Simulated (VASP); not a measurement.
# Rh (Pm-3m) in VASP: single point with PBEsol

Aim: the single point of Rh with PBEsol.

Program: VASP 6.6.1. These are calculated values, not measurements. Logs are shortened: lines on timing, memory, paths and dates and some standing lists are left out, and cuts for length are marked.

## (1) The cell of the first run

Symmetry: Pm-3m, No. 221, cubic system. The conventional cell has a = 2.983 Å, b = 2.983 Å, c = 2.983 Å, α = 90.00°, β = 90.00°, γ = 90.00°. Within 3.9 Å of Rh (site symmetry m-3m) lie 6 Rh at 2.98 Å.

## (2) Single point, PBEsol

INCAR reads:

```
SYSTEM = Rh
PREC = Accurate
ENCUT = 500
EDIFF = 1E-6
ISMEAR = -1
SIGMA = 0.05
LREAL = .FALSE.
LASPH = .TRUE.
NELM = 120
ALGO = Normal
ISIF = 2
LWAVE = .FALSE.
LCHARG = .FALSE.
GGA = PS
NBANDS = 14
GGA_COMPAT = .FALSE.
```

KPOINTS reads:

```
regular mesh
0
G
  10 10 10
  0 0 0
```

POSCAR reads:

```
Rh
1.0
    2.9830080000      0.0000000000      0.0000000000
    0.0000000000      2.9830080000      0.0000000000
    0.0000000000      0.0000000000      2.9830080000
Rh
1
Direct
    0.0000000000      0.0000000000      0.0000000000
```

Potentials or basis: VASP PAW PBE potentials, release 64 (Rh_pv).

The run is started by

```
$ cat potpaw_PBE.64/Rh_pv/POTCAR > POTCAR
$ mpirun -np 1 vasp_std > vasp.out
```

OUTCAR:

```text
SYSTEM = Rh
   PREC = Accurate
   ENCUT = 500
   EDIFF = 1E-6
   ISMEAR = -1
   LREAL = .FALSE.
   LASPH = .TRUE.
   NELM = 120
   ISIF = 2
   GGA = PS

 ion  position               nearest neighbor table
   1  0.000  0.000  0.000-

  LATTYP: Found a simple cubic cell.
 ALAT       =     2.9830080000

  Lattice vectors:

 A1 = (   2.9830080000,   0.0000000000,   0.0000000000)
 A2 = (   0.0000000000,   2.9830080000,   0.0000000000)
 A3 = (   0.0000000000,   0.0000000000,   2.9830080000)

Analysis of symmetry for initial positions (statically):
=====================================================================
 Subroutine PRICEL returns:
 Original cell was already a primitive cell.

 Routine SETGRP: Setting up the symmetry group for a
 simple cubic supercell.

 Subroutine GETGRP returns: Found 48 space group operations
 (whereof 48 operations were pure point group operations)
 out of a pool of 48 trial point group operations.

The static configuration has the point symmetry O_h .

Analysis of symmetry for dynamics (positions and initial velocities):
=====================================================================
 Subroutine PRICEL returns:
 Original cell was already a primitive cell.

 Routine SETGRP: Setting up the symmetry group for a
 simple cubic supercell.

 Subroutine GETGRP returns: Found 48 space group operations
 (whereof 48 operations were pure point group operations)
 out of a pool of 48 trial point group operations.

The dynamic configuration has the point symmetry O_h .

 Subroutine INISYM returns: Found 48 space group operations
 (whereof 48 operations are pure point group operations),
 and found     1 'primitive' translations

----------------------------------------------------------------------------------------

                                     Primitive cell

  volume of cell :      26.5438

  direct lattice vectors                    reciprocal lattice vectors
     2.983008000  0.000000000  0.000000000     0.335232088  0.000000000  0.000000000
     0.000000000  2.983008000  0.000000000     0.000000000  0.335232088  0.000000000
     0.000000000  0.000000000  2.983008000     0.000000000  0.000000000  0.335232088

  length of vectors
     2.983008000  2.983008000  2.983008000     0.335232088  0.335232088  0.335232088

  position of ions in fractional coordinates (direct lattice)
     0.000000000  0.000000000  0.000000000

  ion indices of the primitive-cell ions
   primitive index   ion index
                 1           1

----------------------------------------------------------------------------------------

 KPOINTS: regular mesh

Automatic generation of k-mesh.
 Grid dimensions read from file:
 generate k-points for:   10   10   10

 Generating k-lattice:

  Cartesian coordinates                     Fractional coordinates (reciprocal lattice)
     0.033523209  0.000000000  0.000000000     0.100000000  0.000000000  0.000000000
     0.000000000  0.033523209  0.000000000     0.000000000  0.100000000  0.000000000
     0.000000000  0.000000000  0.033523209     0.000000000  0.000000000  0.100000000

  Length of vectors
     0.033523209  0.033523209  0.033523209

  Shift w.r.t. Gamma in fractional coordinates (k-lattice)
     0.000000000  0.000000000  0.000000000

 Subroutine IBZKPT returns following result:
 ===========================================

 Found     56 irreducible k-points:

 Following reciprocal coordinates:
            Coordinates               Weight
  0.000000  0.000000  0.000000      1.000000
  0.100000  0.000000  0.000000      6.000000
  0.200000  0.000000  0.000000      6.000000
  0.300000  0.000000  0.000000      6.000000
  0.400000  0.000000  0.000000      6.000000
  0.500000  0.000000  0.000000      3.000000
[... 16 lines left out ...]
  0.200000  0.100000  0.100000     24.000000
  0.300000  0.100000  0.100000     24.000000
 [... further k-points ...]
   k-points           NKPTS =     56   k-points in BZ     NKDIM =     56   number of bands    NBANDS=     14
   number of dos      NEDOS =    301   number of ions     NIONS =      1
   total plane-waves  NPLWV =  13824
   dimension x,y,z NGX =    24 NGY =   24 NGZ =   24
   dimension x,y,z NGXF=    48 NGYF=   48 NGZF=   48
   ions per type =               1
   NGX,Y,Z   is equivalent  to a cutoff of  13.38, 13.38, 13.38 a.u.
   NGXF,Y,Z  is equivalent  to a cutoff of  26.75, 26.75, 26.75 a.u.
 SYSTEM =  Rh
   PREC   = accura    normal or accurate (medium, high low for compatibility)
   ISTART =      0    job   : 0-new  1-cont  2-samecut
   ICHARG =      2    charge: 1-file 2-atom 10-const
   ISPIN  =      1    spin polarized calculation?
   LNONCOLLINEAR =      F non collinear calculations
   LSORBIT =      F    spin-orbit coupling
   LASPH  =      T    aspherical Exc in radial PAW
   ENCUT  =  500.0 eV  36.75 Ry    6.06 a.u.   5.44  5.44  5.44*2*pi/ulx,y,z
   NELM   =    120;   NELMIN=  2; NELMDL= -5     # of ELM steps
   EDIFF  = 0.1E-05   stopping-criterion for ELM
   LREAL  =      F    real-space projection
   EDIFFG = 0.1E-04   stopping-criterion for IOM
   NSW    =      0    number of steps for IOM
   IBRION =     -1    ionic relax: 0-MD 1-quasi-New 2-CG
   NFREE  =      0    steps in history (QN), initial steepest desc. (CG)
   ISIF   =      2    stress and relaxation
   ISYM   =      2    0-nonsym 1-usesym 2-fastsym
   POTIM  = 0.5000    time-step for ionic-motion
   TEBEG  =    0.0;   TEEND  =   0.0 temperature during run
   PSTRESS=    0.0 pullay stress
   NELECT =      15.0000    total number of electrons
   NUPDOWN=      -1.0000    fix difference up-down
   EMIN   =  10.00;   EMAX   =-10.00  energy-range for DOS
   EFERMI =   0.00;   METHOD = LEGACY
   ISMEAR =    -1;   SIGMA  =   0.05  broadening in eV -4-tet -1-fermi 0-gaus
   EFERMI_NEDOS =   21; number of points for ismear=-14 and -15
   IALGO  =     38    algorithm
   IMIX   =      4    mixing-type and parameters
     AMIX     =   0.40;   BMIX     =  1.00
     AMIX_MAG =   1.60;   BMIX_MAG =  1.00
  volume/ion in A,a.u.               =      26.54       179.13
  Fermi-wavevector in a.u.,A,eV,Ry     =   1.353477  2.557700 24.924507  1.831900
  Thomas-Fermi vector in A             =   2.480729
   LORBIT       =      0    0 simple, 1 ext, 2 COOP (PROOUT), +10 PAW based schemes
   GGA     = PS    functional components
   LHFCALC =     F    Hartree Fock is set to
   AEXX    =    0.0000 exact exchange contribution
   IVDW    =     0    specifies the selected vdW correction
   LEPSILON=     F    determine dielectric tensor
   LRPA    =     F    only Hartree local field effects (RPA)
 non-spin polarized calculation
  energy-cutoff  :      500.00
  volume of cell :       26.54
 maximum number of plane-waves:       691
 NGX is ok and might be reduce to    24
   NGX = 11   NGY = 11   NGZ = 11

 number of electron      14.9999995 magnetization

 Free energy of the ion-electron system (eV)
  ---------------------------------------------------
  ext. energy  EPLUGINS =         0.00000000
  ---------------------------------------------------
  free energy    TOTEN  =        -5.56345840 eV

  energy without entropy =       -5.53127534  energy(sigma->0) =       -5.54736687

 E-fermi :   3.1509     XC(G=0): -10.2720

 val. band max:        3.1440559482   @ k =   0.2000   0.1000   0.0000
 cond. band min:       3.1531898664   @ k =   0.5000   0.2000   0.1000
 fundamental gap:      0.0091339182
 Fermi energy:         3.1509090388

 k-point     1 :       0.0000    0.0000    0.0000
  band No.  band energies     occupation
      1     -42.1443      2.00000
      2     -42.1443      2.00000
      3     -42.1443      2.00000
      4      -0.9030      2.00000
      5       0.6993      2.00000
      6       0.6993      2.00000
      7       3.4746      0.00308
      8       3.4746      0.00308
      9       3.4746      0.00308
     10      16.4239      0.00000
     11      16.4239      0.00000
     12      16.4239      0.00000
     13      21.0286      0.00000
     14      21.1995      0.00000

 k-point     2 :       0.1000    0.0000    0.0000
  band No.  band energies     occupation
      1     -42.1565      2.00000
      2     -42.1433      2.00000
      3     -42.1433      2.00000
      4      -0.7150      2.00000
      5       0.7258      2.00000
      6       0.8249      2.00000
      7       3.3774      0.02132
      8       3.3774      0.02132
      9       3.4826      0.00263
     10      14.8783      0.00000
     11      16.7166      0.00000
     12      16.7166      0.00000
     13      20.9880      0.00000
     14      21.1057      0.00000

 k-point     3 :       0.2000    0.0000    0.0000
  band No.  band energies     occupation
      1     -42.1885      2.00000
      2     -42.1408      2.00000
      3     -42.1408      2.00000
      4      -0.2285      2.00000
      5       0.7961      2.00000
      6       1.2396      2.00000
      7       3.1345      1.16305
      8       3.1345      1.16305
      9       3.5033      0.00174
     10      12.3621      0.00000
     11      17.5328      0.00000
     12      17.5328      0.00000
     13      20.4438      0.00000
     14      21.0836      0.00000

 k-point     4 :       0.3000    0.0000    0.0000
  band No.  band energies     occupation
      1     -42.2278      2.00000
      2     -42.1378      2.00000
      3     -42.1378      2.00000
      4       0.3166      2.00000
      5       0.8851      2.00000
      6       2.0606      2.00000
      7       2.8541      1.99473
      8       2.8541      1.99473
      9       3.5291      0.00104
     10       9.9194      0.00000
     11      18.7153      0.00000
     12      18.7153      0.00000
     13      19.7975      0.00000
     14      20.9563      0.00000

 k-point     5 :       0.4000    0.0000    0.0000
  band No.  band energies     occupation
      1     -42.2594      2.00000
      2     -42.1352      2.00000
      3     -42.1352      2.00000
      4       0.6901      2.00000
      5       0.9589      2.00000
      6       2.6411      1.99993
      7       2.6411      1.99993
      8       3.2868      0.12384
      9       3.5501      0.00068
     10       7.7647      0.00000
     11      19.2988      0.00000
[... 276 lines left out ...]
 k-point    22 :       0.1000    0.1000    0.1000
  band No.  band energies     occupation
      1     -42.1551      2.00000
      2     -42.1543      2.00000
      3     -42.1543      2.00000
      4      -0.3356      2.00000
      5       0.9231      2.00000
      6       0.9231      2.00000
      7       3.2730      0.16018
      8       3.2959      0.10438
      9       3.2959      0.10438
     10      15.3071      0.00000
     11      15.3968      0.00000
     12      15.3968      0.00000
     13      22.4720      0.00000
     14      22.4720      0.00000

 k-point    23 :       0.2000    0.1000    0.1000
  band No.  band energies     occupation
      1     -42.1864      2.00000
      2     -42.1523      2.00000
      3     -42.1518      2.00000
      4       0.1460      2.00000
      5       0.9935      2.00000
      6       1.3180      2.00000
      7       3.0358      1.81821
      8       3.0684      1.67776
      9       3.3154      0.07185
     10      12.8057      0.00000
     11      15.9661      0.00000
     12      16.0947      0.00000
     13      21.9088      0.00000
     14      23.2410      0.00000

 k-point    24 :       0.3000    0.1000    0.1000
  band No.  band energies     occupation
      1     -42.2255      2.00000
      2     -42.1491      2.00000
      3     -42.1486      2.00000
      4       0.6599      2.00000
      5       1.0848      2.00000
      6       1.9639      2.00000
      7       2.7344      1.99952
      8       3.0172      1.87104
      9       3.3492      0.03717
     10      10.3211      0.00000
     11      16.8905      0.00000
     12      17.0572      0.00000
     13      21.0824      0.00000
     14      22.6646      0.00000

 [... further k-points ...]

------------------------ aborting loop because EDIFF is reached ----------------------------------------

  FORCE on cell =-STRESS in cart. coord.  units (eV):
  Direction    XX          YY          ZZ          XY          YZ          ZX
  --------------------------------------------------------------------------------------
  -------------------------------------------------------------------------------------
  Total       -4.6592310     -4.6592310     -4.6592310      0.0000000      0.0000000     -0.0000000
  in kB     -281.2299492   -281.2299492   -281.2299492      0.0000000      0.0000000     -0.0000000
  external PRESSURE =    -281.2299492 kB  Pullay stress =       0.0000000 kB

 VOLUME and BASIS-vectors are now :
 -----------------------------------------------------------------------------
  energy-cutoff  :      500.00
  volume of cell :       26.54
      direct lattice vectors                 reciprocal lattice vectors
     2.983008000  0.000000000  0.000000000     0.335232088  0.000000000  0.000000000
     0.000000000  2.983008000  0.000000000     0.000000000  0.335232088  0.000000000
     0.000000000  0.000000000  2.983008000     0.000000000  0.000000000  0.335232088

 POSITION                                       TOTAL-FORCE (eV/Angst)
 -----------------------------------------------------------------------------------
      0.00000      0.00000      0.00000         0.000000      0.000000      0.000000
 -----------------------------------------------------------------------------------
    total drift:                               -0.000000     -0.000000     -0.000000

  FREE ENERGIE OF THE ION-ELECTRON SYSTEM (eV)
  ---------------------------------------------------
  free  energy   TOTEN  =        -5.5634583978 eV

  energy  without entropy=       -5.5312753413  energy(sigma->0) =       -5.54736687
```

Run time: 7.8 s. Hardware: 1 thread of AMD EPYC 9R45 (Zen 5), shared host; peak memory 0.11 GiB.

What came out:

| Property | Result |
| --- | --- |
| Free energy | -5.5635 eV |
| Pressure | -28.1 GPa |

Caveat: the PAW data sets were made with another functional, which shifts forces and pressure a little.
